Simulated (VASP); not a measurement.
# AlAs (F-43m) in VASP: notebook, part 2 of 2

VASP 6.6.1. Earlier steps stand in the parts before.

## (3) Single point, BLYP+D4

This run uses another cell than the first one, of 23.58 Å³/atom.

INCAR

```
PREC = Accurate ; ENCUT = 500
EDIFF = 1E-6 ; ISMEAR = -1
SIGMA = 0.05 ; LREAL = F
LASPH = T ; NELM = 120
ALGO = Normal ; ISIF = 2
LWAVE = F ; LCHARG = F
GGA = B5 ; ALDAX = 1.0
AGGAX = 1.0 ; AGGAC = 1.0
ALDAC = 0.0 ; IVDW = 13
VDW_S6 = 1.0 ; VDW_S8 = 2.34076671
VDW_A1 = 0.44488865 ; VDW_A2 = 4.0933009
NBANDS = 11 ; GGA_COMPAT = F
```

KPOINTS

```
Automatic mesh
0
Gamma
  8 8 8
```

POSCAR

```
AlAs
1.0
    0.0000000000      2.8676463766      2.8676463766
    2.8676463766      0.0000000000      2.8676463766
    2.8676463766      2.8676463766      0.0000000000
As Al
1 1
Direct
    0.7500000000      0.7500000000      0.7500000000
    0.0000000000      0.0000000000      0.0000000000
```

Potentials or basis: VASP PAW PBE potentials, release 64 (As, Al).

Command:

```
> cat potpaw_PBE.64/As/POTCAR potpaw_PBE.64/Al/POTCAR > POTCAR
> mpirun -np 1 vasp_std > vasp.out
```

OUTCAR:

```text
PREC = Accurate
   ENCUT = 500
   EDIFF = 1E-6
   ISMEAR = -1
   LREAL = F
   LASPH = T
   NELM = 120
   ISIF = 2
   GGA = B5
   IVDW = 13

 ion  position               nearest neighbor table
   1  0.750  0.750  0.750-   2 2.48   2 2.48   2 2.48   2 2.48
   2  0.000  0.000  0.000-   1 2.48   1 2.48   1 2.48   1 2.48

  LATTYP: Found a face centered cubic cell.
 ALAT       =     5.7352927532

  Lattice vectors:

 A1 = (   0.0000000000,   2.8676463766,   2.8676463766)
 A2 = (   2.8676463766,   0.0000000000,   2.8676463766)
 A3 = (   2.8676463766,   2.8676463766,   0.0000000000)

Analysis of symmetry for initial positions (statically):
=====================================================================
 Subroutine PRICEL returns:
 Original cell was already a primitive cell.

 Routine SETGRP: Setting up the symmetry group for a
 face centered cubic supercell.

 Subroutine GETGRP returns: Found 24 space group operations
 (whereof 24 operations were pure point group operations)
 out of a pool of 48 trial point group operations.

The static configuration has the point symmetry T_d .

Analysis of symmetry for dynamics (positions and initial velocities):
=====================================================================
 Subroutine PRICEL returns:
 Original cell was already a primitive cell.

 Routine SETGRP: Setting up the symmetry group for a
 face centered cubic supercell.

 Subroutine GETGRP returns: Found 24 space group operations
 (whereof 24 operations were pure point group operations)
 out of a pool of 48 trial point group operations.

The dynamic configuration has the point symmetry T_d .

 Subroutine INISYM returns: Found 24 space group operations
 (whereof 24 operations are pure point group operations),
 and found     1 'primitive' translations

----------------------------------------------------------------------------------------

                                     Primitive cell

[... 117 lines left out ...]
   AEXX    =    0.0000 exact exchange contribution
   IVDW    =    13    specifies the selected vdW correction
   LEPSILON=     F    determine dielectric tensor
   LRPA    =     F    only Hartree local field effects (RPA)
 non-spin polarized calculation
  energy-cutoff  :      500.00
  volume of cell :       47.16
 maximum number of plane-waves:      1243
 NGX is ok and might be reduce to    30
   NGX = 15   NGY = 15   NGZ = 15

 number of electron       7.9999999 magnetization

 Free energy of the ion-electron system (eV)
  ---------------------------------------------------
  ext. energy  EPLUGINS =         0.00000000
  ---------------------------------------------------
  free energy    TOTEN  =        -8.14590410 eV

  energy without entropy =       -8.14590410  energy(sigma->0) =       -8.14590410

 E-fermi :   4.8511     XC(G=0):  -8.2761

 val. band max:        3.9717960761   @ k =   0.0000   0.0000   0.0000
 cond. band min:       5.7182747354   @ k =   0.5000   0.5000   0.0000
 fundamental gap:      1.7464786592
 Fermi energy:         4.8511322898

 k-point     1 :       0.0000    0.0000    0.0000
  band No.  band energies     occupation
      1      -7.6581      2.00000
      2       3.9718      2.00000
      3       3.9718      2.00000
      4       3.9718      2.00000
      5       5.7609      0.00000
      6       8.2795      0.00000
      7       8.2795      0.00000
      8       8.2795      0.00000
      9      12.8287      0.00000
     10      13.0534      0.00000
     11      13.0534      0.00000
[... 309 lines left out ...]
 k-point    24 :      -0.3750    0.2500    0.1250
  band No.  band energies     occupation
      1      -6.1176      2.00000
      2      -1.0916      2.00000
      3       1.4429      2.00000
      4       2.5347      2.00000
      5       7.6273      0.00000
      6       8.3513      0.00000
      7      10.5693      0.00000
      8      11.5855      0.00000
      9      12.3032      0.00000
     10      15.0013      0.00000
     11      16.2035      0.00000

 [... further k-points ...]

------------------------ aborting loop because EDIFF is reached ----------------------------------------

  DFT-D4 for vdW energy calculation

  Edisp (eV):   -1.22455

  FORCE on cell =-STRESS in cart. coord.  units (eV):
  Direction    XX          YY          ZZ          XY          YZ          ZX
  --------------------------------------------------------------------------------------
  -------------------------------------------------------------------------------------
  Total      -0.66316    -0.66316    -0.66316    -0.00000     0.00000    -0.00000
  in kB     -22.52793   -22.52793   -22.52793    -0.00000     0.00000    -0.00000
  external pressure =      -22.53 kB  Pullay stress =        0.00 kB

 VOLUME and BASIS-vectors are now :
 -----------------------------------------------------------------------------
  energy-cutoff  :      500.00
  volume of cell :       47.16
      direct lattice vectors                 reciprocal lattice vectors
     0.000000000  2.867646377  2.867646377    -0.174359016  0.174359016  0.174359016
     2.867646377  0.000000000  2.867646377     0.174359016 -0.174359016  0.174359016
     2.867646377  2.867646377  0.000000000     0.174359016  0.174359016 -0.174359016

 POSITION                                       TOTAL-FORCE (eV/Angst)
 -----------------------------------------------------------------------------------
      4.30147      4.30147      4.30147        -0.000000     -0.000000      0.000000
      0.00000      0.00000      0.00000         0.000000      0.000000     -0.000000
 -----------------------------------------------------------------------------------
    total drift:                                0.000000      0.000000      0.000000

  FREE ENERGIE OF THE ION-ELECTRON SYSTEM (eV)
  ---------------------------------------------------
  free  energy   TOTEN  =        -9.3704523311 eV

  energy  without entropy=       -9.3704523303  energy(sigma->0) =       -9.37045233
```

OSZICAR:

```text
N       E                     dE             d eps       ncg     rms          rms(c)
DAV:   1     0.154698679051E+02    0.15470E+02   -0.28762E+03   638   0.531E+02
DAV:   2    -0.737799852468E+01   -0.22848E+02   -0.21953E+02   800   0.879E+01
DAV:   3    -0.840663616675E+01   -0.10286E+01   -0.10267E+01   831   0.186E+01
DAV:   4    -0.841580886382E+01   -0.91727E-02   -0.91719E-02   724   0.208E+00
DAV:   5    -0.841602145771E+01   -0.21259E-03   -0.21259E-03   805   0.308E-01    0.314E+00
DAV:   6    -0.817468603230E+01    0.24134E+00   -0.51899E-01   680   0.264E+00    0.179E+00
DAV:   7    -0.814448287835E+01    0.30203E-01   -0.21434E-01   740   0.186E+00    0.755E-01
DAV:   8    -0.814574701514E+01   -0.12641E-02   -0.16813E-02   689   0.666E-01    0.112E-01
DAV:   9    -0.814580317597E+01   -0.56161E-04   -0.61300E-04   758   0.141E-01    0.642E-02
DAV:  10    -0.814590101923E+01   -0.97843E-04   -0.12490E-04   695   0.681E-02    0.906E-03
DAV:  11    -0.814590384128E+01   -0.28220E-05   -0.16768E-05   768   0.193E-02    0.365E-03
DAV:  12    -0.814590410379E+01   -0.26251E-06   -0.11756E-06   712   0.604E-03
   1 F= -.93704523E+01 E0= -.93704523E+01  d E =-.741923E-09
```

stdout:

```text
POSCAR found type information on POSCAR AsAl
 POSCAR found :  2 types and       2 ions
 scaLAPACK will be used
 -----------------------------------------------------------------------------
|                                                                             |
|                                                                             |
|     You enforced a specific xc type in the INCAR file but a different       |
|     I HOPE YOU KNOW WHAT YOU ARE DOING!                                     |
|                                                                             |
 -----------------------------------------------------------------------------

 LDA part: xc-table for (Slater(with rela. corr.)+VWN5), standard interpolation
 POSCAR, INCAR and KPOINTS ok, starting setup
 FFT: planning ... GRIDC
 FFT: planning ... GRID_SOFT
 FFT: planning ... GRID
 WAVECAR not read
 entering main loop
```

It took 40 s on 1 thread of Intel Xeon 8259CL, shared host; peak memory 0.17 GiB.

Results:

```
Free energy                : -9.3705 eV
Pressure                   : -2.3 GPa
Band gap on the k mesh     : 1.75 eV (least direct gap 1.79 eV)
Dispersion energy per atom : -0.612 eV
```

Caveat: the PAW data sets were made with another functional, which shifts forces and pressure a little.
